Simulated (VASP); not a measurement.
Wanted: the native input for a VASP 6.6.1 run.

- Task: single point
- Functional: PBE
- Potentials or basis: VASP PAW PBE potentials, release 64 (Pt, S)
- Cutoff: 500 eV
- k mesh: 8 × 8 × 5
- Occupations: gaussian, width 0.1 eV
- Spin: no spin polarisation
- Dipole correction: no
- Further INCAR settings: ALGO = Normal; EDIFF = 1e-06; NBANDS = 18

The structure of PtS2 lies in POSCAR:

```
PtS2
1.0
    3.5666655845      0.0000000000      0.0000000000
   -1.7833327923      3.0888227909      0.0000000000
    0.0000000000      0.0000000000      5.0721705089
Pt S
1 2
Direct
    0.0000000000      0.0000000000      0.0000000000
    0.3333333333      0.6666666667      0.2270000000
    0.6666666667      0.3333333333      0.7730000000
```

These files were run (other wordings do the same):

INCAR

```
SYSTEM = PtS2
PREC = Accurate
ENCUT = 500
EDIFF = 1E-6
ISMEAR = 0
SIGMA = 0.1
LREAL = .FALSE.
LASPH = .TRUE.
NELM = 120
ALGO = Normal
ISIF = 2
LWAVE = .FALSE.
LCHARG = .FALSE.
GGA = PE
NBANDS = 18
GGA_COMPAT = .FALSE.
```

KPOINTS

```
regular mesh
0
G
  8 8 5
  0 0 0
```

Potentials or basis: VASP PAW PBE potentials, release 64 (Pt, S).

Command:

```sh
$ cat potpaw_PBE.64/Pt/POTCAR potpaw_PBE.64/S/POTCAR > POTCAR
$ mpirun -np 1 vasp_std > vasp.out
```

It gave:

The pressure is 7.7 GPa and the largest force is 0.916 eV/Å. The band gap on the k mesh is 0.95 eV (least direct gap 1.00 eV).

Caveat: the cell stands under pressure; spin-orbit coupling is left out, which moves the levels of the heavy elements.

Wall time 41 s on 1 thread of Intel Xeon 8481C, with other jobs on the host, peak memory 0.2 GiB.
